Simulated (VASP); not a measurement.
# CdTe (F-43m) in VASP: settings compared, part 2 of 2

VASP 6.6.1.

### 3 Single point, B3LYP5

This run uses another cell than the first one, of 34.24 Å³/atom.

POSCAR reads:

```
CdTe
1.0
    0.0000000000      3.2471758892      3.2471758892
    3.2471758892      0.0000000000      3.2471758892
    3.2471758892      3.2471758892      0.0000000000
Te Cd
1 1
Direct
    0.7500000000      0.7500000000      0.7500000000
    0.0000000000      0.0000000000      0.0000000000
```

INCAR.step1 reads:

```
PREC = Accurate
ENCUT = 520
EDIFF = 1E-5
ISMEAR = -1
SIGMA = 0.05
LREAL = F
LASPH = T
NELM = 60
ALGO = Normal
ISIF = 2
LWAVE = T
NBANDS = 16
GGA = PE
```

INCAR.step2 reads:

```
PREC = Accurate
ENCUT = 520
EDIFF = 1E-7
ISMEAR = -1
SIGMA = 0.05
LREAL = F
LASPH = T
NELM = 60
ALGO = Normal
ISIF = 2
LWAVE = F
LCHARG = T
GGA = B5
LHFCALC = T
AEXX = 0.2
AGGAX = 0.72
AGGAC = 0.81
ALDAC = 0.19
PRECFOCK = Normal
LELF = T
LVHAR = T
NBANDS = 16
ISTART = 1
```

KPOINTS reads:

```
regular mesh
0
Gamma
  4 4 4
```

Potentials or basis: VASP PAW PBE potentials, release 64 (Te, Cd).

Started as:

```console
$ cat potpaw_PBE.64/Te/POTCAR potpaw_PBE.64/Cd/POTCAR > POTCAR
$ cp INCAR.step1 INCAR
$ mpirun -np 1 vasp_std > vasp.out
$ cp INCAR.step2 INCAR
$ mpirun -np 1 vasp_std > vasp.out
```

OUTCAR:

```text
PREC = Accurate
   ENCUT = 520
   EDIFF = 1E-7
   ISMEAR = -1
   LREAL = F
   LASPH = T
   NELM = 60
   ISIF = 2
   GGA = B5
   LHFCALC = T
   AEXX = 0.2
   PRECFOCK = Normal
   ISTART = 1

 ion  position               nearest neighbor table
   1  0.750  0.750  0.750-   2 2.81   2 2.81   2 2.81   2 2.81
   2  0.000  0.000  0.000-   1 2.81   1 2.81   1 2.81   1 2.81

  LATTYP: Found a face centered cubic cell.
 ALAT       =     6.4943517784

  Lattice vectors:

 A1 = (   0.0000000000,   3.2471758892,   3.2471758892)
 A2 = (   3.2471758892,   0.0000000000,   3.2471758892)
 A3 = (   3.2471758892,   3.2471758892,   0.0000000000)

Analysis of symmetry for initial positions (statically):
=====================================================================
 Subroutine PRICEL returns:
 Original cell was already a primitive cell.

 Routine SETGRP: Setting up the symmetry group for a
 face centered cubic supercell.

 Subroutine GETGRP returns: Found 24 space group operations
 (whereof 24 operations were pure point group operations)
 out of a pool of 48 trial point group operations.

The static configuration has the point symmetry T_d .

[... 148 lines left out ...]

  energy without entropy =       -5.22194411  energy(sigma->0) =       -5.22194411

 E-fermi :   2.8787     XC(G=0):  -6.7282

 val. band max:        1.9269525665   @ k =   0.0000   0.0000   0.0000
 cond. band min:       3.7739121221   @ k =   0.0000   0.0000   0.0000
 fundamental gap:      1.8469595556
 Fermi energy:         2.8787248410

 k-point     1 :       0.0000    0.0000    0.0000
  band No.  band energies     occupation
      1     -10.0588      2.00000
      2      -7.5174      2.00000
      3      -7.5174      2.00000
      4      -7.5174      2.00000
      5      -7.2624      2.00000
      6      -7.2624      2.00000
[... 129 lines left out ...]
      3      -7.3910      2.00000
      4      -7.2920      2.00000
      5      -7.2619      2.00000
      6      -6.5844      2.00000
[... 8 lines left out ...]
     15      14.5929      0.00000
     16      14.7540      0.00000

------------------------ aborting loop because EDIFF is reached ----------------------------------------

  FORCE on cell =-STRESS in cart. coord.  units (eV):
  Direction    XX          YY          ZZ          XY          YZ          ZX
  --------------------------------------------------------------------------------------
  -------------------------------------------------------------------------------------
  Total        1.6118869      1.6118869      1.6118869     -0.0000000     -0.0000000      0.0000000
  in kB       37.7135754     37.7135754     37.7135754     -0.0000000     -0.0000000      0.0000000
  external PRESSURE =      37.7135754 kB  Pullay stress =       0.0000000 kB

 VOLUME and BASIS-vectors are now :
 -----------------------------------------------------------------------------
  energy-cutoff  :      520.00
  volume of cell :       68.48
      direct lattice vectors                 reciprocal lattice vectors
     0.000000000  3.247175889  3.247175889    -0.153979956  0.153979956  0.153979956
     3.247175889  0.000000000  3.247175889     0.153979956 -0.153979956  0.153979956
     3.247175889  3.247175889  0.000000000     0.153979956  0.153979956 -0.153979956

 POSITION                                       TOTAL-FORCE (eV/Angst)
 -----------------------------------------------------------------------------------
      4.87076      4.87076      4.87076         0.000000      0.000000      0.000000
      0.00000      0.00000      0.00000        -0.000000     -0.000000     -0.000000
 -----------------------------------------------------------------------------------
    total drift:                                0.000008     -0.000005      0.000001

  FREE ENERGIE OF THE ION-ELECTRON SYSTEM (eV)
  ---------------------------------------------------
  free  energy   TOTEN  =        -5.2219441095 eV

  energy  without entropy=       -5.2219441085  energy(sigma->0) =       -5.22194411
```

OUTCAR.step1:

```text
PREC = Accurate
   ENCUT = 520
   EDIFF = 1E-5
   ISMEAR = -1
   LREAL = F
[... 355 lines left out ...]
      4.87076      4.87076      4.87076         0.000000      0.000000      0.000000
      0.00000      0.00000      0.00000        -0.000000     -0.000000     -0.000000
 -----------------------------------------------------------------------------------
    total drift:                                0.000000      0.000000      0.000000

  FREE ENERGIE OF THE ION-ELECTRON SYSTEM (eV)
  ---------------------------------------------------
  free  energy   TOTEN  =        -4.7203303344 eV

  energy  without entropy=       -4.7203025740  energy(sigma->0) =       -4.72031645
```

OSZICAR.step1:

```text
N       E                     dE             d eps       ncg     rms          rms(c)
DAV:   1     0.101497395054E+03    0.10150E+03   -0.82816E+03   256   0.974E+02
DAV:   2    -0.108391326191E+01   -0.10258E+03   -0.96993E+02   312   0.231E+02
DAV:   3    -0.492990860758E+01   -0.38460E+01   -0.38396E+01   344   0.472E+01
DAV:   4    -0.496425394029E+01   -0.34345E-01   -0.34344E-01   376   0.392E+00
DAV:   5    -0.496434247196E+01   -0.88532E-04   -0.88531E-04   336   0.191E-01    0.550E+00
DAV:   6    -0.473594904743E+01    0.22839E+00   -0.38855E-01   312   0.739E+00    0.453E+00
DAV:   7    -0.471862770774E+01    0.17321E-01   -0.11768E-01   272   0.219E+00    0.175E+00
DAV:   8    -0.471978810657E+01   -0.11604E-02   -0.11545E-02   320   0.120E+00    0.512E-01
DAV:   9    -0.472019555617E+01   -0.40745E-03   -0.92175E-04   264   0.310E-01    0.124E-01
DAV:  10    -0.472028386312E+01   -0.88307E-04   -0.12865E-04   328   0.976E-02    0.545E-02
DAV:  11    -0.472033153494E+01   -0.47672E-04   -0.86702E-05   264   0.566E-02    0.355E-02
DAV:  12    -0.472033033438E+01    0.12006E-05   -0.32910E-06   256   0.145E-02
   1 F= -.47203303E+01 E0= -.47203165E+01  d E =-.277604E-04
```

Run time: 10 min. Hardware: 1 thread of Intel Xeon Platinum 8488C (Sapphire Rapids), shared host; peak memory 0.22 GiB.

What came out:

```
Free energy            : -5.2219 eV
Pressure               : 3.8 GPa
Band gap on the k mesh : 1.85 eV
```

Caveat: the cell stands under pressure; the PAW data sets were made with another functional, which shifts forces and pressure a little; spin-orbit coupling is left out, which moves the levels of the heavy elements.

### 4 Single point, B3LYP5

This run uses another cell than the first one, of 34.90 Å³/atom.

POSCAR reads:

```
CdTe
1.0
    0.0000000000      3.2678590959      3.2678590959
    3.2678590959      0.0000000000      3.2678590959
    3.2678590959      3.2678590959      0.0000000000
Te Cd
1 1
Direct
    0.7500000000      0.7500000000      0.7500000000
    0.0000000000      0.0000000000      0.0000000000
```

INCAR.step1 reads:

```
PREC     = Accurate       # precision mode
ENCUT    = 520            # plane-wave cutoff, eV
EDIFF    = 1E-5           # SCF threshold, eV
ISMEAR   = -1             # smearing method
SIGMA    = 0.05           # smearing width, eV
LREAL    = F              # projectors in reciprocal space
LASPH    = T              # aspherical terms in the spheres
NELM     = 80             # most SCF steps
ALGO     = Normal         # electronic algorithm
ISIF     = 2              # what is computed and relaxed
LWAVE    = T              # write WAVECAR
LCHARG   = F              # write CHGCAR
NBANDS   = 16             # bands
GGA      = PE             # functional
```

INCAR.step2 reads:

```
PREC     = Accurate       # precision mode
ENCUT    = 520            # plane-wave cutoff, eV
EDIFF    = 1E-6           # SCF threshold, eV
ISMEAR   = -1             # smearing method
SIGMA    = 0.05           # smearing width, eV
LREAL    = F              # projectors in reciprocal space
LASPH    = T              # aspherical terms in the spheres
NELM     = 80             # most SCF steps
ALGO     = Normal         # electronic algorithm
ISIF     = 2              # what is computed and relaxed
LWAVE    = F              # write WAVECAR
LCHARG   = F              # write CHGCAR
GGA      = B5             # functional
LHFCALC  = T              # exact exchange
AEXX     = 0.2            # exact-exchange fraction
AGGAX    = 0.72         
AGGAC    = 0.81         
ALDAC    = 0.19         
PRECFOCK = Normal       
NBANDS   = 16             # bands
ISTART   = 1
```

KPOINTS reads:

```
Automatic mesh
0
Gamma
  4 4 4
```

Potentials or basis: VASP PAW PBE potentials, release 64 (Te, Cd).

Started as:

```console
$ cat potpaw_PBE.64/Te/POTCAR potpaw_PBE.64/Cd/POTCAR > POTCAR
$ cp INCAR.step1 INCAR
$ mpirun -np 1 vasp_std > vasp.out
$ cp INCAR.step2 INCAR
$ mpirun -np 1 vasp_std > vasp.out
```

OUTCAR:

```text
PREC = Accurate
   ENCUT = 520
   EDIFF = 1E-6
   ISMEAR = -1
   LREAL = F
   LASPH = T
   NELM = 80
   ISIF = 2
   GGA = B5
   LHFCALC = T
   AEXX = 0.2
   PRECFOCK = Normal
   ISTART = 1

 ion  position               nearest neighbor table
   1  0.750  0.750  0.750-   2 2.83   2 2.83   2 2.83   2 2.83
   2  0.000  0.000  0.000-   1 2.83   1 2.83   1 2.83   1 2.83

  LATTYP: Found a face centered cubic cell.
 ALAT       =     6.5357181918

  Lattice vectors:

 A1 = (   0.0000000000,   3.2678590959,   3.2678590959)
 A2 = (   3.2678590959,   0.0000000000,   3.2678590959)
 A3 = (   3.2678590959,   3.2678590959,   0.0000000000)

Analysis of symmetry for initial positions (statically):
=====================================================================
 Subroutine PRICEL returns:
 Original cell was already a primitive cell.

 Routine SETGRP: Setting up the symmetry group for a
 face centered cubic supercell.

 Subroutine GETGRP returns: Found 24 space group operations
 (whereof 24 operations were pure point group operations)
 out of a pool of 48 trial point group operations.

The static configuration has the point symmetry T_d .

Analysis of symmetry for dynamics (positions and initial velocities):
=====================================================================
 Subroutine PRICEL returns:
 Original cell was already a primitive cell.

 Routine SETGRP: Setting up the symmetry group for a
 face centered cubic supercell.

 Subroutine GETGRP returns: Found 24 space group operations
 (whereof 24 operations were pure point group operations)
 out of a pool of 48 trial point group operations.

The dynamic configuration has the point symmetry T_d .

 Subroutine INISYM returns: Found 24 space group operations
 (whereof 24 operations are pure point group operations),
 and found     1 'primitive' translations

[... 103 lines left out ...]
   LHFCALC =     T    Hartree Fock is set to
   PRECFOCK=normal    Normal, Fast or Accurate (Low or Medium for compatibility)
   ENCUT4O =  -1.0   cutoff for four orbital integrals eV
   NKREDX  =     1    reduce k-point grid by
   NKREDY  =     1    reduce k-point grid by
   NKREDZ  =     1    reduce k-point grid by
   AEXX    =    0.2000 exact exchange contribution
   HFSCREEN=    0.0000 screening length (either q_TF or 0.3 A-1)
   HFSCREENC=   0.0000 screening length for correlation (either q_TF or 0.3 A-1)
   ENCUTFOCK=  -1.0 apply spherical cutoff to Coloumb kernel
   IVDW    =     0    specifies the selected vdW correction
   LEPSILON=     F    determine dielectric tensor
   LRPA    =     F    only Hartree local field effects (RPA)
 non-spin polarized calculation
  energy-cutoff  :      520.00
  volume of cell :       69.79
 maximum number of plane-waves:      1893
 NGX is ok and might be reduce to    36

 number of electron      18.0000003 magnetization

 Free energy of the ion-electron system (eV)
  ---------------------------------------------------
  ext. energy  EPLUGINS =         0.00000000
  ---------------------------------------------------
  free energy    TOTEN  =        -5.24923974 eV

  energy without entropy =       -5.24923974  energy(sigma->0) =       -5.24923974

 E-fermi :   2.6718     XC(G=0):  -6.6643

 val. band max:        1.7557968684   @ k =   0.0000   0.0000   0.0000
 cond. band min:       3.5342448287   @ k =   0.0000   0.0000   0.0000
 fundamental gap:      1.7784479602
 Fermi energy:         2.6717712459

 k-point     1 :       0.0000    0.0000    0.0000
  band No.  band energies     occupation
      1     -10.1197      2.00000
      2      -7.6325      2.00000
      3      -7.6324      2.00000
      4      -7.6324      2.00000
      5      -7.3910      2.00000
      6      -7.3910      2.00000
[... 129 lines left out ...]
      3      -7.5125      2.00000
      4      -7.4188      2.00000
      5      -7.3900      2.00000
      6      -6.7420      2.00000
[... 8 lines left out ...]
     15      14.3309      0.00000
     16      14.5021      0.00000

------------------------ aborting loop because EDIFF is reached ----------------------------------------

  FORCE on cell =-STRESS in cart. coord.  units (eV):
  Direction    XX          YY          ZZ          XY          YZ          ZX
  --------------------------------------------------------------------------------------
  -------------------------------------------------------------------------------------
  Total        1.2269102      1.2269102      1.2269102     -0.0000000      0.0000000     -0.0000000
  in kB       28.1645866     28.1645866     28.1645866     -0.0000000      0.0000000     -0.0000000
  external PRESSURE =      28.1645866 kB  Pullay stress =       0.0000000 kB

 VOLUME and BASIS-vectors are now :
 -----------------------------------------------------------------------------
  energy-cutoff  :      520.00
  volume of cell :       69.79
      direct lattice vectors                 reciprocal lattice vectors
     0.000000000  3.267859096  3.267859096    -0.153005373  0.153005373  0.153005373
     3.267859096  0.000000000  3.267859096     0.153005373 -0.153005373  0.153005373
     3.267859096  3.267859096  0.000000000     0.153005373  0.153005373 -0.153005373

 POSITION                                       TOTAL-FORCE (eV/Angst)
 -----------------------------------------------------------------------------------
      4.90179      4.90179      4.90179        -0.000000     -0.000000     -0.000000
      0.00000      0.00000      0.00000         0.000000      0.000000      0.000000
 -----------------------------------------------------------------------------------
    total drift:                                0.000021      0.000003      0.000011

  FREE ENERGIE OF THE ION-ELECTRON SYSTEM (eV)
  ---------------------------------------------------
  free  energy   TOTEN  =        -5.2492397374 eV

  energy  without entropy=       -5.2492397355  energy(sigma->0) =       -5.24923974
```

OUTCAR.step1:

```text
PREC = Accurate
   ENCUT = 520
   EDIFF = 1E-5
   ISMEAR = -1
   LREAL = F
[... 355 lines left out ...]
      4.90179      4.90179      4.90179        -0.000000     -0.000000     -0.000000
      0.00000      0.00000      0.00000         0.000000      0.000000      0.000000
 -----------------------------------------------------------------------------------
    total drift:                                0.000000      0.000000      0.000000

  FREE ENERGIE OF THE ION-ELECTRON SYSTEM (eV)
  ---------------------------------------------------
  free  energy   TOTEN  =        -4.7384532113 eV

  energy  without entropy=       -4.7384069535  energy(sigma->0) =       -4.73843008
```

OSZICAR.step1:

```text
N       E                     dE             d eps       ncg     rms          rms(c)
DAV:   1     0.977220263649E+02    0.97722E+02   -0.82867E+03   256   0.968E+02
DAV:   2    -0.152027409650E+01   -0.99242E+02   -0.94114E+02   304   0.234E+02
DAV:   3    -0.495248905479E+01   -0.34322E+01   -0.34282E+01   336   0.456E+01
DAV:   4    -0.498388500169E+01   -0.31396E-01   -0.31395E-01   368   0.372E+00
DAV:   5    -0.498395960420E+01   -0.74603E-04   -0.74603E-04   352   0.176E-01    0.528E+00
DAV:   6    -0.475386323384E+01    0.23010E+00   -0.38998E-01   304   0.728E+00    0.439E+00
DAV:   7    -0.473672750769E+01    0.17136E-01   -0.11579E-01   280   0.216E+00    0.171E+00
DAV:   8    -0.473789853828E+01   -0.11710E-02   -0.11170E-02   288   0.118E+00    0.497E-01
DAV:   9    -0.473831851931E+01   -0.41998E-03   -0.94052E-04   288   0.308E-01    0.114E-01
DAV:  10    -0.473840431208E+01   -0.85793E-04   -0.12425E-04   328   0.979E-02    0.542E-02
DAV:  11    -0.473845452334E+01   -0.50211E-04   -0.92262E-05   272   0.564E-02    0.368E-02
DAV:  12    -0.473845321128E+01    0.13121E-05   -0.35533E-06   248   0.144E-02
   1 F= -.47384532E+01 E0= -.47384301E+01  d E =-.462578E-04
```

It took 7.5 min on 1 thread of Intel Xeon Platinum 8488C (Sapphire Rapids), shared host; peak memory 0.22 GiB.

Results:

* Free energy: -5.2492 eV
* Pressure: 2.8 GPa
* Band gap on the k mesh: 1.78 eV

Levels at points of the mesh, in eV from the valence-band top:
| k point | band 5 | band 6 | band 7 | band 8 | band 9 | band 10 | band 11 | band 12 | band 13 | band 14 |
| --- | --- | --- | --- | --- | --- | --- | --- | --- | --- | --- |
| (0.00, 0.00, 0.00) | -9.15 | -9.15 | 0.00 | 0.00 | 0.00 | 1.78 | 5.89 | 5.89 | 5.89 | 8.90 |
| (0.50, 0.00, 0.00) | -9.14 | -8.74 | -4.58 | -0.79 | -0.79 | 2.94 | 6.49 | 6.49 | 8.44 | 10.06 |
| (0.50, 0.50, 0.00) | -9.12 | -8.57 | -4.49 | -1.90 | -1.90 | 3.81 | 3.87 | 10.22 | 10.53 | 10.53 |

Caveat: the PAW data sets were made with another functional, which shifts forces and pressure a little; spin-orbit coupling is left out, which moves the levels of the heavy elements.

### 5 Single point, HF

This run uses another cell than the first one, of 30.95 Å³/atom.

POSCAR reads:

```
CdTe
1.0
    0.0000000000      3.1395734784      3.1395734784
    3.1395734784      0.0000000000      3.1395734784
    3.1395734784      3.1395734784      0.0000000000
Te Cd
1 1
Direct
    0.7500000000      0.7500000000      0.7500000000
    0.0000000000      0.0000000000      0.0000000000
```

Edit INCAR.step1 of step 4 so:

```diff
@@ -7,3 +7,3 @@
 LASPH    = T              # aspherical terms in the spheres
-NELM     = 80             # most SCF steps
+NELM     = 100            # most SCF steps
 ALGO     = Normal         # electronic algorithm
```

INCAR.step2 reads:

```
PREC     = Accurate       # precision mode
ENCUT    = 520            # plane-wave cutoff, eV
EDIFF    = 1E-7           # SCF threshold, eV
ISMEAR   = -1             # smearing method
SIGMA    = 0.05           # smearing width, eV
LREAL    = F              # projectors in reciprocal space
LASPH    = T              # aspherical terms in the spheres
NELM     = 100            # most SCF steps
ALGO     = Normal         # electronic algorithm
ISIF     = 2              # what is computed and relaxed
LWAVE    = F              # write WAVECAR
LCHARG   = F              # write CHGCAR
GGA      = PE             # functional
LHFCALC  = T              # exact exchange
AEXX     = 1.0            # exact-exchange fraction
ALDAC    = 0.0          
AGGAC    = 0.0          
PRECFOCK = Normal       
NBANDS   = 16             # bands
ISTART   = 1
```

KPOINTS reads:

```
regular mesh
0
Gamma
  4 4 4
```

Started as:

```console
$ cat potpaw_PBE.64/Te/POTCAR potpaw_PBE.64/Cd/POTCAR > POTCAR
$ cp INCAR.step1 INCAR
$ mpirun -np 1 vasp_std > vasp.out
$ cp INCAR.step2 INCAR
$ mpirun -np 1 vasp_std > vasp.out
```

Wall time 32 min (1 thread of AMD EPYC 7R43 (Zen 3), shared host); peak memory 0.18 GiB.

Results (log left out):

```
Free energy            : -12.1796 eV
Pressure               : 10.6 GPa
Band gap on the k mesh : 6.96 eV
```

Levels at points of the mesh, in eV from the valence-band top:
```csv
k point,band 6,band 7,band 8,band 9,band 10,band 11,band 12,band 13
"(0.00, 0.00, 0.00)",-13.16,0.00,0.00,0.00,6.96,11.60,11.60,11.60
"(0.50, 0.00, 0.00)",-12.15,-6.30,-1.14,-1.14,8.22,12.12,12.12,14.09
"(0.50, 0.50, 0.00)",-11.74,-5.96,-2.78,-2.78,8.30,9.33,16.16,17.68
```

Caveat: the k points lie up to 0.43 Å⁻¹ apart; the PAW data sets were made with another functional, which shifts forces and pressure a little; spin-orbit coupling is left out, which moves the levels of the heavy elements.

### 6 The runs side by side

| level | cell | share of exact exchange | gap on the mesh (eV) | pressure (GPa) |
| --- | --- | --- | --- | --- |
| B3LYP5 | a = 4.563 Å, angles 60.0°, 2 atoms | 0.2 | 1.92 | 4.8 |
| B3LYP5 | a = 4.592 Å, angles 60.0°, 2 atoms | 0.2 | 1.85 | 3.8 |
| B3LYP5 | a = 4.621 Å, angles 60.0°, 2 atoms | 0.2 | 1.78 | 2.8 |
| HF | a = 4.440 Å, angles 60.0°, 2 atoms | 1 | 6.96 | 10.6 |

Alike in all rows: task single point; potentials or basis VASP PAW PBE potentials, release 64 (Te, Cd); no spin polarisation; k mesh 4 × 4 × 4; cutoff (eV) 520; smearing fermi-dirac 0.05 eV.

Caveats: some runs use coarse meshes; the PAW data sets were made with another functional, which shifts forces and pressure a little; spin-orbit coupling is left out, which moves the levels of the heavy elements; the cell stands under pressure (at least some runs).

Absolute energies hang on the potentials; compare differences alone.
